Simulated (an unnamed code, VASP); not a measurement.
**One calculation of Li16Nb16O49, two programs**

```
Li Nb O
1.0
     5.18990    2.99639    9.34445
    -5.18990    2.99639    9.34445
     0.00000   -5.99278    9.34445
Li Nb O
16 16 49
Direct
  0.35835 0.35578 0.36550
  0.10930 0.10254 0.11384
  0.36453 0.36409 0.86042
  0.11040 0.10778 0.60689
  0.35638 0.86134 0.35751
  0.11043 0.60786 0.10679
  0.35985 0.86000 0.85839
  0.09260 0.62298 0.61203
  0.87145 0.34975 0.35623
  0.60779 0.11733 0.10519
  0.85645 0.35983 0.85932
  0.60766 0.11441 0.60550
  0.85847 0.86260 0.36154
  0.61033 0.61210 0.10266
  0.85935 0.85565 0.85853
  0.61629 0.61758 0.61032
  0.53776 0.51146 0.46977
  0.24937 0.24914 0.24972
  0.49829 0.49974 0.00006
  0.24689 0.25950 0.74872
  0.49421 0.00170 0.50045
  0.25027 0.74842 0.24980
  0.49757 0.00227 0.99848
  0.24972 0.74542 0.74899
  0.99989 0.50001 0.49702
  0.74833 0.24999 0.24866
  0.99717 0.49503 0.00394
  0.74894 0.25031 0.74740
  0.99964 0.99844 0.49882
  0.75519 0.77123 0.23630
  0.01228 0.00381 0.98890
  0.74746 0.74876 0.75138
  0.14129 0.32050 0.44374
  0.32081 0.44473 0.13950
  0.44603 0.13930 0.31805
  0.19588 0.07011 0.38993
  0.39020 0.19746 0.06910
  0.06937 0.38953 0.19742
  0.12228 0.30919 0.96603
  0.25444 0.46279 0.70766
  0.44263 0.14372 0.82129
  0.19295 0.07005 0.89332
  0.38419 0.17546 0.58119
  0.06984 0.38453 0.69478
  0.14369 0.81917 0.44413
  0.32133 0.94572 0.14008
  0.45585 0.64594 0.31072
  0.19591 0.57089 0.38923
  0.39105 0.69472 0.07001
  0.07235 0.88876 0.19648
  0.14211 0.82124 0.94299
  0.32131 0.93728 0.63697
  0.44584 0.63771 0.82046
  0.19162 0.57031 0.89956
  0.39031 0.68527 0.57215
  0.07111 0.88517 0.69590
  0.65919 0.32023 0.43612
  0.81420 0.45044 0.14211
  0.94910 0.13653 0.31913
  0.69250 0.07294 0.39280
  0.88679 0.19624 0.07061
  0.56779 0.38857 0.19804
  0.64068 0.32213 0.94209
  0.82056 0.44535 0.63784
  0.94672 0.13906 0.81906
  0.69589 0.07158 0.88968
  0.89331 0.19199 0.57083
  0.57157 0.38681 0.69070
  0.64390 0.81974 0.44547
  0.82339 0.94714 0.14017
  0.95003 0.64127 0.31809
  0.70852 0.57110 0.38557
  0.88831 0.69814 0.07212
  0.57044 0.89357 0.19451
  0.63866 0.82401 0.94318
  0.82111 0.94435 0.63806
  0.94066 0.64029 0.82652
  0.69504 0.56872 0.89254
  0.89246 0.69240 0.57324
  0.57071 0.88304 0.69727
  0.37000 0.41172 0.57623
```

Alike in both runs: task single point; functional PBE; k mesh 1 × 1 × 1; occupations fermi-dirac, width 0.01 eV; no spin polarisation.

```csv
,VASP,unnamed code
version,VASP 6.6.1,unnamed code
potentials or method,"VASP PAW PBE potentials, release 64 (Li_sv, Nb_sv, O), cutoff 520 eV",plane-wave PAW DFT
valence electrons in the cell,550,550
```

The unnamed code gave:

* gap on the k mesh at the Fermi level (eV): 2.67
* rms of the force components (eV/Å): 0.003

Q: Which values does VASP return?

A: gap on the k mesh at the Fermi level (eV): 2.65; rms of the force components (eV/Å): 0.028.

With one functional, cell and mesh, what is left measures potentials, basis and numerics.

Noted on VASP's run: the cutoff is under 1.25 times that of the potentials, so the pressure is a little rough.

Run times:

|  | VASP | unnamed code |
| --- | --- | --- |
| wall time | not given | 4.9 s |
| run on | 1 core | 8 threads |
| processor | Intel Xeon 8259CL | Arm Neoverse V1 |
| launch command | `mpirun -np 1 vasp_gam > vasp.out` | `dft run input.yaml --threads 8 --pin off --max-ram 18841MiB --backend cpu --events-out ev --progress --plain --runs-dir out` |

Each time is that of a single run on a host shared with other jobs, which can slow it. A run may also have computed things that aren't shown. The unnamed code was a development build. These times show the scale of the cost.
